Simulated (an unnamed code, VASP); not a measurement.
## One calculation of ZnPbO6, two programs

File INCAR:

```
PREC = Accurate ; ENCUT = 600
EDIFF = 1E-6 ; ISMEAR = -1
SIGMA = 0.052 ; LREAL = F
LASPH = T ; NELM = 120
ALGO = Normal ; ISIF = 2
LWAVE = F ; LCHARG = T
GGA = PE ; LELF = T
LVHAR = T ; NBANDS = 41
GGA_COMPAT = F
```

The input KPOINTS:

```
regular mesh
0
Gamma
  6 6 6
```

File POSCAR:

```
ZnPbO6
1.0
    2.4363570000      4.2198910000      0.0000000000
   -2.4363570000      4.2198910000      0.0000000000
    0.0000000000     -2.8132580000      4.4113200000
Pb O Zn
1 6 1
Direct
    0.5000000000      0.5000000000      0.5000000000
    0.2390000000      0.6190000000      0.7600000000
    0.9020000000      0.2390000000      0.7600000000
    0.6190000000      0.9020000000      0.7600000000
    0.7610000000      0.3810000000      0.2400000000
    0.0980000000      0.7610000000      0.2400000000
    0.3810000000      0.0980000000      0.2400000000
    0.0000000000      0.0000000000      0.0000000000
```

Input for the unnamed code:

```yaml
crystal:
  lattice:
    - [2.436357, 4.219891, 0.0]
    - [-2.436357, 4.219891, 0.0]
    - [0.0, -2.813258, 4.41132]
  atoms:
    - { symbol: Pb, position: [0.5, 0.5, 0.5] }
    - { symbol: O, position: [0.239, 0.619, 0.76] }
    - { symbol: O, position: [0.902, 0.239, 0.76] }
    - { symbol: O, position: [0.619, 0.902, 0.76] }
    - { symbol: O, position: [0.761, 0.381, 0.24] }
    - { symbol: O, position: [0.098, 0.761, 0.24] }
    - { symbol: O, position: [0.381, 0.098, 0.24] }
    - { symbol: Zn, position: [0.0, 0.0, 0.0] }
  symmetry: { tolerance: 0.0003 }
kpoints:
  mp_grid: { grid: [6, 6, 6], shift: [0, 0, 0] }
magnetization:
  spin_polarized: false
scf:
  occupations: { method: fermi_dirac, width: 0.052 }
  lower_state_search: "off"
  max_iter: 200
hamiltonian:
  pseudopotentials: { kind: paw }
  xc: pbe
basis:
  ecutwfc: 420
  fft_grid_basis: typed
output:
  forces: true
  stress: true
  eigenvalues: true
  bader: true
  populations: true
  elf: true
  write_potential: true
  volumetric_format: npy
  dos:
    e_range: [-12, 8]
    de: 0.05
    projected: { site_lists: { O: [O], Pb: [Pb], Zn: [Zn] } }
checkpoint:
  read: saved_state
```

Alike in both runs: task single point; functional PBE; k mesh 6 × 6 × 6; occupations fermi-dirac, width 0.052 eV; no spin polarisation.

|  | VASP | unnamed code |
| --- | --- | --- |
| version | VASP 6.6.1 | unnamed code |
| potentials or method | VASP PAW PBE potentials, release 64 (Pb_d, O, Zn) | PAW plane waves |
| plane-wave cutoff (eV) | 600 | 420 |
| valence electrons in the cell | 62 | 62 |

VASP gave:

```
rms of the force components (eV/Å) : 1.039
```

Question: Which values does the unnamed code return?

Answer: rms of the force components (eV/Å): 1.064.

Atom by atom the forces differ by 0.083 eV/Å (rms over components). The functional is the same, so the differences come from potentials, cutoffs and numerics. The unnamed code's warnings: structure snapped to symmetry.

Spin-orbit coupling is off throughout.
